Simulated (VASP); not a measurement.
The system is CaB2.

```xyz
6
Lattice="4.2731 0.0000 0.0000 0.0000 4.2731 0.0000 0.0000 0.0000 4.2731" Properties=species:S:1:pos:R:3 pbc="T T T"
Ca    0.0000    0.0000    0.0000
Ca    2.1365    2.1365    2.1365
B     1.0683    1.0683    1.0683
B     1.0683    3.2048    3.2048
B     3.2048    3.2048    1.0683
B     3.2048    1.0683    3.2048
```

```yaml
Program: VASP 6.6.1
Task: relaxation of cell and atoms
Functional: PBE
Potentials_or_basis: VASP PAW PBE potentials, release 64 (Ca_sv, B_h)
Cutoff: 1230 eV
k_mesh: 4 × 4 × 4
Occupations: gaussian, width 0.1 eV
Spin: no spin polarisation
```

At the start: pressure 51.7 GPa; volume 13.00 Å³/atom.

Q: How do energy, volume and symmetry change on relaxing?

A: Over 5 steps the energy falls by 1906.0 meV/atom and the volume is 33.69 Å³/atom (+159.1 %); space group Pn-3m (No. 224, to 0.1 Å) before and after.

The path:
| step | energy change (eV) | largest force (eV/Å) | pressure (GPa) | volume (Å³) |
| --- | --- | --- | --- | --- |
| 1 | 0.0000 | 0.0000 | 51.67 | 78.02 |
| 2 | -9.5655 | 0.0000 | 11.49 | 135.61 |
| 3 | -11.3355 | 0.0000 | 1.84 | 183.50 |
| 4 | -11.4323 | 0.0000 | 0.31 | 198.49 |
| 5 | -11.4360 | 0.0000 | 0.02 | 202.15 |

Final structure:
```cif
data_structure
_symmetry_space_group_name_H-M 'P 1'
_symmetry_Int_Tables_number 1
_cell_length_a 5.8689
_cell_length_b 5.8689
_cell_length_c 5.8689
_cell_angle_alpha 90.000
_cell_angle_beta 90.000
_cell_angle_gamma 90.000
_cell_volume 202.15
loop_
_atom_site_label
_atom_site_type_symbol
_atom_site_fract_x
_atom_site_fract_y
_atom_site_fract_z
_atom_site_occupancy
Ca1 Ca 0.00000 0.00000 0.00000 1
Ca2 Ca 0.50000 0.50000 0.50000 1
B1 B 0.25000 0.25000 0.25000 1
B2 B 0.25000 0.75000 0.75000 1
B3 B 0.75000 0.75000 0.25000 1
B4 B 0.75000 0.25000 0.75000 1
```

Caveat: the k points lie up to 0.27 Å⁻¹ apart in the final cell; the volume moved by over 15 % at a fixed basis, so the end points are rough.

Run time: the PBE cell relaxation behind this (6 atoms in its input) needed 8.2 min of wall time on one MPI rank of Intel Xeon 6975P-C (Granite Rapids). Command: `mpirun -np 1 vasp_std > vasp.out`. The host was shared with other jobs, which can slow a run.
